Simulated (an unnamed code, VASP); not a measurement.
Two plane-wave programs on FeSi

Contents of POSCAR:

```
FeSi
1.0
    4.4033888657      0.0000000000      0.0000000000
    0.0000000000      4.4033888657      0.0000000000
    0.0000000000      0.0000000000      4.4033888657
Fe Si
4 4
Direct
    0.8631439297      0.6368560703      0.3631439297
    0.6368560703      0.3631439297      0.8631439297
    0.3631439297      0.8631439297      0.6368560703
    0.1368560703      0.1368560703      0.1368560703
    0.1590252790      0.3409747210      0.6590252790
    0.3409747210      0.6590252790      0.1590252790
    0.6590252790      0.1590252790      0.3409747210
    0.8409747210      0.8409747210      0.8409747210
```

Contents of INCAR.step1:

```
SYSTEM = FeSi
PREC = Accurate
ENCUT = 660
ISMEAR = 0
SIGMA = 0.01
LREAL = .False.
LASPH = .True.
NELM = 120
NBANDS = 34
GGA = PE
ALGO = Normal
EDIFF = 1E-5
LWAVE = .True.
LCHARG = .False.
GGA_COMPAT = .False.
```

INCAR.step2

```
SYSTEM = FeSi
PREC = Accurate
ENCUT = 660
EDIFF = 1E-6
ISMEAR = 0
SIGMA = 0.01
LREAL = .False.
LASPH = .True.
NELM = 120
ALGO = Normal
ISIF = 2
LWAVE = .False.
LCHARG = .False.
METAGGA = R2SCAN
LMIXTAU = .True.
NBANDS = 34
ISTART = 1
GGA_COMPAT = .False.
```

The input KPOINTS:

```
regular mesh
0
Gamma
  8 8 8
  0 0 0
```

Input for the unnamed code:

```yaml
crystal:
  lattice:
    - [4.4033888657, 0.0, 0.0]
    - [0.0, 4.4033888657, 0.0]
    - [0.0, 0.0, 4.4033888657]
  atoms:
    - { symbol: Fe, position: [0.8631439297, 0.6368560703, 0.3631439297] }
    - { symbol: Fe, position: [0.6368560703, 0.3631439297, 0.8631439297] }
    - { symbol: Fe, position: [0.3631439297, 0.8631439297, 0.6368560703] }
    - { symbol: Fe, position: [0.1368560703, 0.1368560703, 0.1368560703] }
    - { symbol: Si, position: [0.159025279, 0.340974721, 0.659025279] }
    - { symbol: Si, position: [0.340974721, 0.659025279, 0.159025279] }
    - { symbol: Si, position: [0.659025279, 0.159025279, 0.340974721] }
    - { symbol: Si, position: [0.840974721, 0.840974721, 0.840974721] }
basis:
  ecutwfc: 500
kpoints:
  mp_grid: { grid: [8, 8, 8] }
hamiltonian:
  xc: r2scan
  pseudopotentials: { kind: paw, paw: { folder: soft_1 } }
scf:
  occupations: { method: gaussian, width: 0.01 }
output:
  forces: true
  stress: true
  eigenvalues: true
```

Alike in both runs: task single point; functional r2SCAN; k mesh 8 × 8 × 8; occupations gaussian, width 0.01 eV; no spin polarisation.

|  | VASP | unnamed code |
| --- | --- | --- |
| version | VASP 6.6.1 | unnamed code |
| potentials or method | VASP PAW PBE potentials, release 64 (Fe, Si) | scalar-relativistic, plane waves, PAW |
| plane-wave cutoff (eV) | 660 | 500 |
| valence electrons in the cell | 48 | 80 |

The unnamed code gave:

- gap on the k mesh at the Fermi level (eV): 0.34
- least direct gap on the mesh (eV): 0.35
- pressure (GPa): 0.3
- rms of the force components (eV/Å): 0.013

What did VASP give for the same quantities?

gap on the k mesh at the Fermi level (eV): 0.33; least direct gap on the mesh (eV): 0.34; pressure (GPa): 0.3; rms of the force components (eV/Å): 0.012.

VASP's potentials were made for PBE, not for r2SCAN. Atom by atom the forces differ by 0.014 eV/Å (rms over components). VASP's potentials hold 48 valence electrons a cell and the unnamed code's 80, so a difference there can come from the potentials and not from the codes.

Run times:

|  | unnamed code | VASP |
| --- | --- | --- |
| wall time | 4.8 s | not given |
| run on | 4 threads | 1 core |
| processor | AMD EPYC 9R45 (Zen 5) | virtual AMD Turin |
| launch command | `dft run input.yaml --threads 4 --pin off --max-ram 10240MiB --backend cpu --events-out ev --progress --plain --runs-dir out` | `mpirun -np 1 vasp_std > vasp.out` |

Each run was timed once on a shared host, so it is rough. A run may also have computed things that aren't shown. The unnamed code was a development build.
